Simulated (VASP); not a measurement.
Input of a VASP 6.6.1 run:

File INCAR:

```
SYSTEM = BaSr3Ti4O12
PREC = Accurate
ENCUT = 520
EDIFF = 1E-7
ISMEAR = 0
SIGMA = 0.02
LREAL = Auto
LASPH = .True.
NELM = 80
ALGO = Normal
ISIF = 2
LWAVE = .False.
LCHARG = .False.
GGA = PS
NBANDS = 96
```

File KPOINTS:

```
regular mesh
0
Gamma
  8 8 2
  0 0 0
```

POSCAR

```
BaSr3Ti4O12
1.0
    3.9113759658      0.0000000000      0.0000000000
    0.0000000000      3.9113759658      0.0000000000
    0.0000000000      0.0000000000     15.6437278147
Ba Sr Ti O
1 3 4 12
Direct
    0.0000000000      0.0000000000      0.0000000000
    0.0000000000      0.0000000000      0.2521821664
    0.0000000000      0.0000000000      0.5000000000
    0.0000000000      0.0000000000      0.7478178336
    0.5000000000      0.5000000000      0.1283634356
    0.5000000000      0.5000000000      0.3760440759
    0.5000000000      0.5000000000      0.6239559241
    0.5000000000      0.5000000000      0.8716365644
    0.0000000000      0.5000000000      0.1299412309
    0.0000000000      0.5000000000      0.3760898000
    0.0000000000      0.5000000000      0.6239102000
    0.0000000000      0.5000000000      0.8700587691
    0.5000000000      0.5000000000      0.0000000000
    0.5000000000      0.5000000000      0.2519959383
    0.5000000000      0.5000000000      0.5000000000
    0.5000000000      0.5000000000      0.7480040617
    0.5000000000      0.0000000000      0.1299412309
    0.5000000000      0.0000000000      0.3760898000
    0.5000000000      0.0000000000      0.6239102000
    0.5000000000      0.0000000000      0.8700587691
```

Potentials or basis: VASP PAW PBE potentials, release 64 (Ba_sv, Sr_sv, Ti_sv, O).

Launch:

```bash
$ cat potpaw_PBE.64/Ba_sv/POTCAR potpaw_PBE.64/Sr_sv/POTCAR potpaw_PBE.64/Ti_sv/POTCAR potpaw_PBE.64/O/POTCAR > POTCAR
$ mpirun -np 1 vasp_std > vasp.out
```

Problem. Estimate the pressure.

Solution. 1.0 GPa.

Problem. Predict the band gap on the k mesh.

Solution. 1.79 eV (least direct gap 2.07 eV).

Forces on the atoms (eV/Å):
```
Ba   0.000  0.000  0.000
Sr   0.000  0.000  0.004
Sr   0.000  0.000  0.000
Sr   0.000  0.000 -0.004
Ti   0.000  0.000  0.014
Ti   0.000  0.000 -0.020
Ti   0.000  0.000  0.020
Ti   0.000  0.000 -0.014
O    0.000  0.000  0.046
O    0.000  0.000  0.003
O    0.000  0.000 -0.003
O    0.000  0.000 -0.046
O    0.000  0.000  0.000
O    0.000  0.000  0.008
O    0.000  0.000  0.000
O    0.000  0.000 -0.008
O    0.000  0.000  0.046
O    0.000  0.000  0.003
O    0.000  0.000 -0.003
O    0.000  0.000 -0.046
```

Caveat: the PAW data sets were made with another functional, which shifts forces and pressure a little; spin-orbit coupling is left out, which moves the levels of the heavy elements. A k mesh can miss the band edges.

Run time: the PBEsol single point behind this (20 atoms in its input) took 41 min on one MPI rank of Intel Xeon 8259CL. The host was shared, so the time is rough.
